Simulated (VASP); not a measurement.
A run of VASP 6.6.1 is set up as follows.

File INCAR:

```
PREC = Accurate
ENCUT = 600
EDIFF = 1E-7
ISMEAR = 0
SIGMA = 0.2
LREAL = F
LASPH = T
NELM = 120
ALGO = Normal
ISIF = 3
LWAVE = F
LCHARG = F
GGA = PE
IBRION = 2
NSW = 36
EDIFFG = -0.08
GGA_COMPAT = F
NELMIN = 4
```

The input KPOINTS:

```
regular mesh
0
Gamma
  5 5 3
```

Contents of POSCAR:

```
Si4N
1.0
    3.4961483100      0.0000000000      0.0000000000
   -1.7480741500      3.0277532500      0.0000000000
    0.0000000000      0.0000000000      6.7561787300
Si N
4 1
Direct
    0.0000000000      0.0000000000      0.2413615600
    0.0000000000      0.0000000000      0.7586384400
    0.3333333300      0.6666666700      0.0000000000
    0.6666666700      0.3333333300      0.0000000000
    0.0000000000      0.0000000000      0.0000000000
```

Potentials or basis: VASP PAW PBE potentials, release 64 (Si, N).

The run is started by

```bash
$ cat potpaw_PBE.64/Si/POTCAR potpaw_PBE.64/N/POTCAR > POTCAR
$ mpirun -np 1 vasp_std > vasp.out
```

Problem. Predict the relaxed cell.

Solution. a = 4.451 Å, b = 4.451 Å, c = 7.256 Å, α = 90.00°, β = 90.00°, γ = 120.00°.

Problem. Estimate the band gap on the k mesh.

Solution. Zero (an odd number of electrons rules out a gap without spin polarisation).

Problem. What does it give for the relaxed volume?

Solution. 24.90 Å³/atom.

Final structure:
```
Si N
1.0
     4.45126    0.00000    0.00000
    -2.22563    3.85491    0.00000
     0.00000    0.00000    7.25602
Si N
4 1
Direct
  0.00000 0.00000 0.23016
  0.00000 0.00000 0.76984
  0.33333 0.66667 0.00000
  0.66667 0.33333 0.00000
  0.00000 0.00000 0.00000
```

Caveat: the k points lie up to 0.33 Å⁻¹ apart in the final cell, too coarse for converged energies and pressures of a metal; the volume moved by over 15 % at a fixed basis, so the end points are rough; an odd number of electrons without spin polarisation forces a metal; a magnetic or distorted state may lie lower.

The PBE cell relaxation behind this (5 atoms in its input) took 3.6 min of wall time on one MPI rank of Intel Xeon 8481C. The host was shared with other jobs, which can slow a run.
